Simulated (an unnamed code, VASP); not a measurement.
**Two plane-wave programs on ScNb**

INCAR

```
SYSTEM = ScNb
PREC = Accurate ; ENCUT = 520
EDIFF = 1E-7 ; ISMEAR = 0
SIGMA = 0.1 ; LREAL = .FALSE.
LASPH = .TRUE. ; NELM = 80
ALGO = Fast ; ISIF = 2
LWAVE = .FALSE. ; LCHARG = .FALSE.
GGA = PE ; NBANDS = 19
```

The input KPOINTS:

```
Automatic mesh
0
G
  14 14 8
  0 0 0
```

The input POSCAR:

```
ScNb
1.0
    3.1720222205     -0.0467817330      0.0919693308
   -1.6265252794      2.7598229872     -0.0915166445
    0.1521658200     -0.0869881271      5.0525646092
Sc Nb
1 1
Direct
   -0.0326164709     -0.0099362472      0.0090749683
    0.3659498009      0.6766029172      0.4909250317
```

Input for the unnamed code:

```yaml
crystal:
  lattice:
    - [3.1720222205, -0.046781733, 0.0919693308]
    - [-1.6265252794, 2.7598229872, -0.0915166445]
    - [0.15216582, -0.0869881271, 5.0525646092]
  atoms:
    - { symbol: Sc, position: [-0.0326164709, -0.0099362472, 0.0090749683] }
    - { symbol: Nb, position: [0.3659498009, 0.6766029172, 0.4909250317] }
basis:
  ecutwfc: 420
kpoints:
  mp_grid: { grid: [14, 14, 8] }
hamiltonian:
  xc: pbe
scf:
  occupations: { method: gaussian, width: 0.1 }
output:
  forces: true
  stress: true
  eigenvalues: true
  populations: true
```

Change from the starting cell: all atoms moved at random, cell strained at random.

Alike in both runs: task single point; functional PBE; k mesh 14 × 14 × 8; occupations gaussian, width 0.1 eV; no spin polarisation.

|  | VASP | unnamed code |
| --- | --- | --- |
| version | VASP 6.6.1 | unnamed code |
| potentials or method | VASP PAW PBE potentials, release 64 (Sc_sv, Nb_sv) | scalar-relativistic, plane waves, PAW |
| plane-wave cutoff (eV) | 520 | 420 |
| valence electrons in the cell | 24 | 24 |

```tsv
	VASP	unnamed code	unnamed code less VASP
gap on the k mesh at the Fermi level (eV)	none	none	-
pressure (GPa)	-5.4	-5.3	+0.03
traceless stress, the component that is largest in VASP (GPa)	2.67	2.62	-0.058
rms of the force components (eV/Å)	0.249	0.246	-0.0020
```

Atom by atom the forces differ by 0.002 eV/Å (rms over components). A gap of «none» marks a metal or a gap that the smearing closes.
